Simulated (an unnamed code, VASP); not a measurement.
## Ti2Co in VASP and in the unnamed code

INCAR

```
ALGO = Normal
EDIFF = 1E-6
ENCUT = 520
GGA = PS
ISIF = 2
ISMEAR = 0
ISPIN = 2
LASPH = True
LCHARG = True
LELF = True
LMAXMIX = 4
LORBIT = 11
LREAL = False
LVHAR = True
LWAVE = False
MAGMOM = 0 0 0 0 4.5 4.5
NBANDS = 46
NELM = 150
PREC = Accurate
SIGMA = 0.1
```

Contents of KPOINTS:

```
k-points
0
Gamma
  10 10 10
```

POSCAR

```
Ti2Co
1.0
    0.0000000000      3.3650000000      3.3650000000
    3.3650000000      0.0000000000      3.3650000000
    3.3650000000      3.3650000000      0.0000000000
Ti Co
4 2
Direct
    0.1250000000      0.1250000000      0.1250000000
    0.6250000000      0.1250000000      0.1250000000
    0.1250000000      0.1250000000      0.6250000000
    0.1250000000      0.6250000000      0.1250000000
    0.5000000000      0.5000000000      0.5000000000
    0.7500000000      0.7500000000      0.7500000000
```

Input for the unnamed code:

```yaml
crystal:
  lattice:
    - [0.0, 3.365, 3.365]
    - [3.365, 0.0, 3.365]
    - [3.365, 3.365, 0.0]
  atoms:
    - { symbol: Ti, position: [0.125, 0.125, 0.125] }
    - { symbol: Ti, position: [0.625, 0.125, 0.125] }
    - { symbol: Ti, position: [0.125, 0.125, 0.625] }
    - { symbol: Ti, position: [0.125, 0.625, 0.125] }
    - { symbol: Co, position: [0.5, 0.5, 0.5], spin: 4.5 }
    - { symbol: Co, position: [0.75, 0.75, 0.75], spin: 4.5 }
basis:
  ecutwfc: 420
kpoints:
  mp_grid: { grid: [10, 10, 10] }
hamiltonian:
  xc: pbesol
scf:
  occupations: { method: gaussian, width: 0.1 }
  lower_state_search: "off"
output:
  forces: true
  stress: true
  eigenvalues: true
  populations: true
magnetization:
  spin_polarized: true
```

Alike in both runs: task single point; functional PBEsol; k mesh 10 × 10 × 10; occupations gaussian, width 0.1 eV; collinear spin.

```csv
,VASP,unnamed code
version,VASP 6.6.1,unnamed code
potentials or method,"VASP PAW PBE potentials, release 64 (Ti_sv, Co)","scalar-relativistic, plane waves, PAW"
plane-wave cutoff (eV),520,420
valence electrons in the cell,66,82
```

VASP gave:

* gap on the k mesh at the Fermi level (eV): none
* pressure (GPa): 16.1
* net moment per atom (μB): 0.19
* size of the moment on the site where the two differ most (μB): 0.52

Question: Estimate the unnamed code's values.

Answer: gap on the k mesh at the Fermi level (eV): none; pressure (GPa): 16.0; net moment per atom (μB): 0.19; size of the moment on the site where the two differ most (μB): 0.54.

VASP's potentials were made for PBE, not for PBEsol. Site moments also hang on the region over which each program counts them. A gap of «none» marks a metal or a gap that the smearing closes. With one functional, cell and mesh, what is left measures potentials, basis and numerics. VASP's potentials hold 66 valence electrons a cell and the unnamed code's 82, so a difference there can come from the potentials and not from the codes.

Time and hardware:

|  | VASP | unnamed code |
| --- | --- | --- |
| wall time | not given | 61 s |
| run on | 1 core | 1 thread |
| processor | Intel Xeon 6975P-C (Granite Rapids) | Arm Neoverse V1 |
| launch command | `mpirun -np 1 vasp_std > vasp.out` | `dft run input.yaml --threads 1 --pin off --max-ram 2560MiB --backend cpu --events-out ev --progress --plain --runs-dir out` |

Each run was timed once on a host shared with other jobs, which can slow it. A time includes anything else that the run computed. The unnamed code was a development build. These times show the scale of the cost.
